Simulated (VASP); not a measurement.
# Si8H3F: single point with LDA

System: Si8H3F, a slab with vacuum.

```xyz
24
Lattice="7.6792 0.0000 0.0000 3.8396 6.6504 0.0000 0.0000 0.0000 19.8688" Properties=species:S:1:pos:R:3 pbc="T T T"
H     1.9198    1.1084    1.0000
H     5.7594    1.1084    1.0000
H     3.8396    4.4336    1.0000
H     7.6792    4.4336    1.0000
H     1.9253    3.2891    7.9163
H     5.7515    3.2931    7.9195
Si    1.9198    1.1084    2.5000
Si    5.7594    1.1084    2.5000
Si    3.8396    4.4336    2.5000
Si    7.6792    4.4336    2.5000
Si   -0.0002    2.2115    3.2685
Si    3.8397    2.2143    3.2678
Si    1.9230    5.5569    3.2776
Si    5.7562    5.5574    3.2781
Si   -0.0005    2.2280    5.6065
Si    3.8398    2.2233    5.5991
Si    1.9162    5.5245    5.6581
Si    5.7628    5.5248    5.6594
Si   -0.0003   -0.0010    6.1387
Si    3.8397    0.0013    6.1458
Si    1.9226    3.3072    6.3722
Si    5.7560    3.3080    6.3741
F    -0.0453    0.1792    9.8745
F     0.3452   -1.2627    9.9628
```

```json
{
 "Program": "VASP 6.6.1",
 "Task": "single point",
 "Functional": "LDA",
 "Potentials or basis": "VASP PAW LDA potentials, release 64 (H_h, Si, F_h)",
 "Cutoff": "1010 eV",
 "k mesh": "2 × 2 × 1",
 "Occupations": "fermi-dirac, width 0.05 eV",
 "Spin": "no spin polarisation"
}
```

* Largest force: 0.783 eV/Å
* Band gap on the k mesh: zero (bands 42 and 43 overlap by 0.04 eV)

Forces in eV/Å, atoms in the order of the input:
```
H   -0.004 -0.026 -0.045
H    0.002 -0.026 -0.045
H    0.001  0.022 -0.108
H   -0.002  0.021 -0.106
H   -0.001  0.018 -0.632
H    0.000  0.018 -0.641
Si   0.006  0.074  0.419
Si  -0.008  0.070  0.416
Si   0.000  0.051  0.309
Si  -0.001  0.065  0.374
Si   0.003  0.106 -0.226
Si  -0.001  0.101 -0.255
Si  -0.010 -0.157 -0.073
Si   0.010 -0.157 -0.071
Si   0.000  0.119 -0.108
Si   0.000  0.125 -0.109
Si   0.017 -0.137 -0.321
Si  -0.016 -0.135 -0.317
Si  -0.002  0.015  0.084
Si   0.001  0.015  0.120
Si   0.003 -0.077  0.765
Si  -0.005 -0.080  0.778
F   -0.181  0.667 -0.195
F    0.188 -0.691 -0.014
```

Levels at points of the mesh, in eV from the Fermi level:
| k point | band 38 | band 39 | band 40 | band 41 | band 42 | band 43 | band 44 | band 45 |
| --- | --- | --- | --- | --- | --- | --- | --- | --- |
| (0.00, 0.00, 0.00) | -1.33 | -1.31 | -0.59 | -0.55 | -0.35 | 0.00 | 0.11 | 0.70 |
| (0.50, 0.00, 0.00) | -2.22 | -2.22 | -1.35 | -1.34 | 0.03 | 0.05 | 0.11 | 1.33 |
| (0.50, 0.50, 0.00) | -2.22 | -2.22 | -1.35 | -1.34 | 0.04 | 0.05 | 0.12 | 1.33 |
| (0.00, 0.50, 0.00) | -2.19 | -2.11 | -1.36 | -1.30 | -0.09 | 0.08 | 0.19 | 1.20 |

It took 45 min on 1 thread of Intel(R) Xeon(R) Platinum 8259CL CPU @ 2.50GHz (Skylake/Cascade Lake), on a shared host, peak memory 1.8 GiB.

Caveat: the k points lie up to 0.47 Å⁻¹ apart; there is no dipole correction, which matters where the two faces differ.
